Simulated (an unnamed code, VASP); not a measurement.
## InP in VASP and in the unnamed code

The input POSCAR:

```
InP
1.0
    0.0000000000      2.8356361294      2.8356361294
    2.8356361294      0.0000000000      2.8356361294
    2.8356361294      2.8356361294      0.0000000000
In P
1 1
Direct
    0.0000000000      0.0000000000      0.0000000000
    0.2500000000      0.2500000000      0.2500000000
```

INCAR.step1

```
PREC = Accurate
ENCUT = 520
EDIFF = 1E-5
ISMEAR = 0
SIGMA = 0.01
LREAL = F
LASPH = T
NELM = 80
ALGO = Normal
ISIF = 2
LWAVE = T
LCHARG = F
NBANDS = 16
GGA = PE
```

Contents of INCAR.step2:

```
PREC = Accurate
ENCUT = 520
EDIFF = 1E-7
ISMEAR = 0
SIGMA = 0.01
LREAL = F
LASPH = T
NELM = 80
ALGO = Normal
ISIF = 2
LWAVE = F
LCHARG = F
GGA = PE
LHFCALC = T
HFSCREEN = 0.2079
PRECFOCK = Normal
NBANDS = 16
ISTART = 1
```

Contents of KPOINTS:

```
Automatic mesh
0
Gamma
  6 6 6
```

Input for the unnamed code:

```yaml
crystal:
  lattice:
    - [0.0, 2.8356361294, 2.8356361294]
    - [2.8356361294, 0.0, 2.8356361294]
    - [2.8356361294, 2.8356361294, 0.0]
  atoms:
    - { symbol: In, position: [0.0, 0.0, 0.0] }
    - { symbol: P, position: [0.25, 0.25, 0.25] }
kpoints:
  mp_grid: { grid: [6, 6, 6] }
  band_path:
    path:
      - [0.0, 0.0, 0.0]
      - [-0.5, -0.5, 0.0]
      - [-0.375, -0.375, 0.25]
      - [-0.375, 0.0, 0.375]
      - [0.0, 0.0, 0.5]
      - [-0.5, -0.25, 0.25]
    npoints: 1
hamiltonian:
  xc: hse06
scf:
  occupations: { method: fixed }
  n_extra_bands: 4
output:
  forces: true
  stress: true
  eigenvalues: true
  write_density: true
  write_potential: true
  elf: true
  volumetric_format: npy
```

Change from the starting cell: hydrostatic strain -4.0%.

Alike in both runs: task single point; functional HSE06; k mesh 6 × 6 × 6; no spin polarisation.

```csv
,VASP,unnamed code
version,VASP 6.6.1,unnamed code
potentials or method,"VASP PAW PBE potentials, release 64 (In_d, P)","plane waves, PAW"
plane-wave cutoff (eV),520,420
occupations,"gaussian, width 0.01 eV",fixed
valence electrons in the cell,18,18
```

```csv
,VASP,unnamed code,unnamed code less VASP
gap on the k mesh at the Fermi level (eV),2.09,2.09,+0.001
pressure (GPa),10.6,10.8,+0.23
```

The unnamed code's warnings: stress exchange threshold loose, stress scf threshold loose.

Run times:

|  | VASP | unnamed code |
| --- | --- | --- |
| wall time | not given | 17 s |
| run on | 1 core | 2 threads |
| processor | Intel Xeon Platinum 8259CL (Skylake/Cascade Lake) | AMD EPYC 7R13 (Zen 3) |
| GPUs | none | 1 NVIDIA H100 GPU |
| launch command | `mpirun -np 1 vasp_std > vasp.out` | not recorded |

Each run was timed once on a shared host, so it is rough. A time includes anything else that the run computed. The unnamed code was a development build. These times show the scale of the cost.
